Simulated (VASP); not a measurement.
# Au (Fm-3m) in VASP: further runs, part 2 of 2

VASP 6.6.1. The steps go on from the part before.

### Step 5. Electric field gradients, PBE (volume scaled by 1.02)

Input file INCAR:

```
SYSTEM = Au
PREC = Accurate
ENCUT = 520
EDIFF = 1E-8
ISMEAR = -1
SIGMA = 0.03
LREAL = .FALSE.
LASPH = .TRUE.
NELM = 60
ALGO = Normal
ISIF = 2
LWAVE = .FALSE.
LCHARG = .FALSE.
GGA = PE
LEFG = .TRUE.
NBANDS = 12
```

Input file KPOINTS:

```
Automatic mesh
0
G
  14 14 14
  0 0 0
```

Input file POSCAR:

```
Au
1.0
    0.0000000000      2.0920304415      2.0920304415
    2.0920304415      0.0000000000      2.0920304415
    2.0920304415      2.0920304415      0.0000000000
Au
1
Direct
    0.0000000000      0.0000000000      0.0000000000
```

Potentials or basis: VASP PAW PBE potentials, release 64 (Au).

Run with:

```bash
$ cat potpaw_PBE.64/Au/POTCAR > POTCAR
$ mpirun -np 1 vasp_std > vasp.out
```

OUTCAR:

```text
SYSTEM = Au
   PREC = Accurate
   ENCUT = 520
   EDIFF = 1E-8
   ISMEAR = -1
   LREAL = .FALSE.
   LASPH = .TRUE.
   NELM = 60
   ISIF = 2
   GGA = PE

 ion  position               nearest neighbor table
   1  0.000  0.000  0.000-

  LATTYP: Found a face centered cubic cell.
 ALAT       =     4.1840608830

  Lattice vectors:

 A1 = (   0.0000000000,   2.0920304415,   2.0920304415)
 A2 = (   2.0920304415,   0.0000000000,   2.0920304415)
 A3 = (   2.0920304415,   2.0920304415,   0.0000000000)

Analysis of symmetry for initial positions (statically):
=====================================================================
 Subroutine PRICEL returns:
 Original cell was already a primitive cell.

 Routine SETGRP: Setting up the symmetry group for a
 face centered cubic supercell.

[... 541 lines left out ...]
  external PRESSURE =     -27.9317613 kB  Pullay stress =       0.0000000 kB

 VOLUME and BASIS-vectors are now :
 -----------------------------------------------------------------------------
  energy-cutoff  :      520.00
  volume of cell :       18.31
      direct lattice vectors                 reciprocal lattice vectors
     0.000000000  2.092030441  2.092030441    -0.239002258  0.239002258  0.239002258
     2.092030441  0.000000000  2.092030441     0.239002258 -0.239002258  0.239002258
     2.092030441  2.092030441  0.000000000     0.239002258  0.239002258 -0.239002258

 POSITION                                       TOTAL-FORCE (eV/Angst)
 -----------------------------------------------------------------------------------
      0.00000      0.00000      0.00000        -0.000000      0.000000      0.000000
 -----------------------------------------------------------------------------------
    total drift:                               -0.000000     -0.000000     -0.000000

  FREE ENERGIE OF THE ION-ELECTRON SYSTEM (eV)
  ---------------------------------------------------
  free  energy   TOTEN  =        -3.2152341813 eV

  energy  without entropy=       -3.2143980693  energy(sigma->0) =       -3.21481613

 Electric field gradients (V/A^2)
---------------------------------------------------------------------
 ion       V_xx      V_yy      V_zz      V_xy      V_xz      V_yz
---------------------------------------------------------------------
   1      -0.000    -0.000    -0.000    -0.000    -0.000    -0.000
---------------------------------------------------------------------

 Electric field gradients after diagonalization (V/A^2)
 (convention: |V_zz| > |V_xx| > |V_yy|)
----------------------------------------------------------------------
 ion       V_xx      V_yy      V_zz     asymmetry (V_yy - V_xx)/ V_zz
----------------------------------------------------------------------
   1       0.000     0.000    -0.001       0.000
----------------------------------------------------------------------

           NMR quadrupolar parameters

 Cq : quadrupolar parameter    Cq=e*Q*V_zz/h
 eta: asymmetry parameters     (V_yy - V_xx)/ V_zz
 Q  : nuclear electric quadrupole moment in mb (millibarn)
----------------------------------------------------------------------
 ion       Cq(MHz)       eta       Q (mb)
----------------------------------------------------------------------
   1      -0.000       0.000       1.000
----------------------------------------------------------------------
```

OSZICAR:

```text
N       E                     dE             d eps       ncg     rms          rms(c)
DAV:   1     0.492857243484E+02    0.49286E+02   -0.54829E+03  2600   0.807E+02
DAV:   2    -0.284067379122E+01   -0.52126E+02   -0.49150E+02  2872   0.185E+02
DAV:   3    -0.347435472176E+01   -0.63368E+00   -0.63326E+00  3024   0.200E+01
DAV:   4    -0.347655130797E+01   -0.21966E-02   -0.21965E-02  2980   0.135E+00
DAV:   5    -0.347656835897E+01   -0.17051E-04   -0.17051E-04  3032   0.114E-01    0.751E+00
DAV:   6    -0.323149771118E+01    0.24507E+00   -0.70761E-01  2748   0.668E+00    0.494E+00
DAV:   7    -0.321695591289E+01    0.14542E-01   -0.51796E-02  2956   0.183E+00    0.257E+00
DAV:   8    -0.321524657861E+01    0.17093E-02   -0.12255E-03  2784   0.293E-01    0.252E-01
DAV:   9    -0.321522798367E+01    0.18595E-04   -0.14420E-05  3032   0.323E-02    0.216E-02
DAV:  10    -0.321523428225E+01   -0.62986E-05   -0.35741E-06  2932   0.182E-02    0.351E-03
DAV:  11    -0.321523421694E+01    0.65305E-07   -0.98714E-08  3012   0.238E-03    0.369E-04
DAV:  12    -0.321523418564E+01    0.31308E-07   -0.28148E-09  1972   0.486E-04    0.146E-04
DAV:  13    -0.321523418132E+01    0.43177E-08   -0.14708E-10  1608   0.111E-04
   1 F= -.32152342E+01 E0= -.32148161E+01  d E =-.836112E-03
```

stdout:

```text
POSCAR found type information on POSCAR Au
 POSCAR found :  1 types and       1 ions
 scaLAPACK will be used
 LDA part: xc-table for (Slater+PW92), standard interpolation
 POSCAR, INCAR and KPOINTS ok, starting setup
 FFT: planning ... GRIDC
 FFT: planning ... GRID_SOFT
 FFT: planning ... GRID
 WAVECAR not read
 entering main loop
ion   1
```

It took 20 s on 1 thread of Intel Xeon 6975P-C, shared host; peak memory 0.16 GiB.

What came out:

| Quantity | Value |
| --- | --- |
| Free energy | -3.2152 eV |
| Pressure | -2.8 GPa |

Caveat: without QUAD_EFG the Cq values of the log hold for a quadrupole moment of 1 mb, not for the nuclei; spin-orbit coupling is left out, which moves the levels of the heavy elements.

### Step 6. Overview

| cell | gap on the mesh (eV) | pressure (GPa) |
| --- | --- | --- |
| a = 2.880 Å, angles 60.0°, 1 atom | none | 10.1 |
| a = 2.919 Å, angles 60.0°, 1 atom | none | 2.8 |
| a = 2.939 Å, angles 60.0°, 1 atom | none | -0.2 |
| a = 2.959 Å, angles 60.0°, 1 atom | none | -2.8 |

Alike in all rows: task electric field gradients; level PBE; potentials or basis VASP PAW PBE potentials, release 64 (Au); no spin polarisation; k mesh 14 × 14 × 14; cutoff (eV) 520; smearing fermi-dirac 0.03 eV.

Caveats: spin-orbit coupling is left out, which moves the levels of the heavy elements.

Absolute energies hang on the potentials; compare differences alone.
